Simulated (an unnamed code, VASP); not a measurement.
NaHF2 in VASP and in the unnamed code

```
Na H F
1.0
     1.63390    0.94333    5.55610
    -1.63390    0.94333    5.55610
     0.00000   -1.88667    5.55610
Na H F
1 1 2
Direct
  0.00000 0.00000 0.00000
  0.50000 0.50000 0.50000
  0.41688 0.41688 0.41688
  0.58312 0.58312 0.58312
```

Alike in both runs: task single point; functional PBEsol; dispersion D3(BJ); k mesh 9 × 9 × 9; occupations gaussian, width 0.05 eV; no spin polarisation.

```csv
,VASP,unnamed code
version,VASP 6.6.1,unnamed code
potentials or method,"VASP PAW PBE potentials, release 64 (Na_pv, H, F)","scalar-relativistic, plane waves, PAW"
plane-wave cutoff (eV),520,520
valence electrons in the cell,22,24
```

The unnamed code gave:

* gap on the k mesh at the Fermi level (eV): 5.52
* least direct gap on the mesh (eV): 5.62
* pressure (GPa): -10.3
* traceless stress, the component that is largest in VASP (GPa): -21.47
* rms of the force components (eV/Å): 0.992

**Question.** Estimate VASP's values.

**Answer.** gap on the k mesh at the Fermi level (eV): 5.50; least direct gap on the mesh (eV): 5.60; pressure (GPa): -10.7; traceless stress, the component that is largest in VASP (GPa): -21.85; rms of the force components (eV/Å): 1.025.

VASP's potentials were made for PBE, not for PBEsol. Atom by atom the forces differ by 0.032 eV/Å (rms over components). VASP's potentials hold 22 valence electrons a cell and the unnamed code's 24, so a difference there can come from the potentials and not from the codes.

Run times:

- unnamed code: 8.3 s of wall time on 1 thread of an Arm Neoverse N1, started by `dft run input.yaml --threads 1 --pin off --max-ram 2048MiB --backend cpu --events-out ev --progress --plain --runs-dir out`.

Each run was timed once on a shared host, so it is rough. A run may also have computed things that aren't shown. The unnamed code was a development build. These times show the scale of the cost.
